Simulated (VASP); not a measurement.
Write the native input for VASP 6.6.1 that does the following.

```yaml
Task: single point
Functional: PBEsol
Potentials_or_basis: VASP PAW PBE potentials, release 64 (Pd, Se, Te)
Cutoff: 400 eV
k_mesh: 6 × 6 × 1
Occupations: fermi-dirac, width 0.2 eV
Spin: no spin polarisation
Dipole_correction: yes
Further_INCAR_settings: ALGO = Normal; EDIFF = 1e-06; NBANDS = 18; NELMDL = -8
```

The structure of TePdSe lies in POSCAR:

```
TePdSe
1.0
    3.8429870196      0.0000000000      0.0000000000
   -1.9214935098      3.3281243854      0.0000000000
    0.0000000000      0.0000000000     30.3684122128
Pd Se Te
1 1 1
Direct
    0.0000000000      0.0000000000      0.2978295464
    0.3333333333      0.6666666667      0.3402734781
    0.6666666667      0.3333333333      0.2509786902
```

One way to write it, as run:

INCAR

```
  PREC = Accurate
  ENCUT = 400
  EDIFF = 1E-6
  ISMEAR = -1
  SIGMA = 0.2
  LREAL = False
  LASPH = True
  NELM = 120
  ALGO = Normal
  ISIF = 2
  LWAVE = False
  LCHARG = False
  LDIPOL = True
  IDIPOL = 3
  DIPOL = 0.5 0.5 0.296
  GGA = PS
  NBANDS = 18
  GGA_COMPAT = False
  NELMDL = -8
```

KPOINTS

```
regular mesh
0
Gamma
  6 6 1
```

Potentials or basis: VASP PAW PBE potentials, release 64 (Pd, Se, Te).

Command:

```sh
$ cat potpaw_PBE.64/Pd/POTCAR potpaw_PBE.64/Se/POTCAR potpaw_PBE.64/Te/POTCAR > POTCAR
$ mpirun -np 1 vasp_std > vasp.out
```

Results of the run:

```yaml
Largest_force: 0.341 eV/Å
Band_gap_on_the_k_mesh: 0.45 eV (least direct gap 1.02 eV)
```

Caveat: semilocal functionals underestimate gaps, and a narrow one can read as zero; the PAW data sets were made with another functional, which shifts forces and pressure a little; spin-orbit coupling is left out, which moves the levels of the heavy elements.

Run time: 2 min on 1 thread of AMD EPYC 7R43 64-Core Processor (Zen 3), with other jobs on the host, peak memory 0.36 GiB.
